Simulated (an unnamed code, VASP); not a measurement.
# TiAl3: VASP beside the unnamed code

```
CELL_PARAMETERS angstrom
2.78476 0.00000 0.00000
0.00000 4.67451 0.00000
0.00000 0.00000 4.90226
ATOMIC_POSITIONS crystal
Ti 0.00000 0.50000 0.16376
Al 0.50000 0.50000 0.66390
Al 0.50000 0.00000 0.33367
Al 0.00000 0.00000 0.83867
```

Alike in both runs: task single point; functional r2SCAN; k mesh 12 × 8 × 8; occupations gaussian, width 0.15 eV; no spin polarisation.

|  | VASP | unnamed code |
| --- | --- | --- |
| version | VASP 6.6.1 | unnamed code |
| potentials or method | VASP PAW PBE potentials, release 64 (Ti_sv, Al) | scalar-relativistic, plane waves, PAW |
| plane-wave cutoff (eV) | 520 | 500 |
| valence electrons in the cell | 21 | 21 |

```csv
,VASP,unnamed code,unnamed code less VASP
gap on the k mesh at the Fermi level (eV),none,none,-
pressure (GPa),-0.1,0.0,+0.09
"traceless stress, the component that is largest in VASP (GPa)",0.21,0.21,-0.004
rms of the force components (eV/Å),0.006,0.007,+0.0007
```

VASP's potentials were made for PBE, not for r2SCAN. Atom by atom the forces differ by 0.005 eV/Å (rms over components). A gap of «none» marks a metal or a gap that the smearing closes.

How long it took:

|  | VASP | unnamed code |
| --- | --- | --- |
| wall time | not given | 23 s |
| run on | 1 core | 2 threads |
| processor | Intel Xeon 8259CL | Arm Neoverse V2 |
| launch command | `mpirun -np 1 vasp_std > vasp.out` | `dft run input.yaml --threads 2 --pin off --max-ram 5120MiB --backend cpu --events-out ev --progress --plain --runs-dir out` |

Each run was timed once on a host shared with other jobs, which can slow it. A time includes anything else that the run computed. The unnamed code was a development build. These times show the scale of the cost.
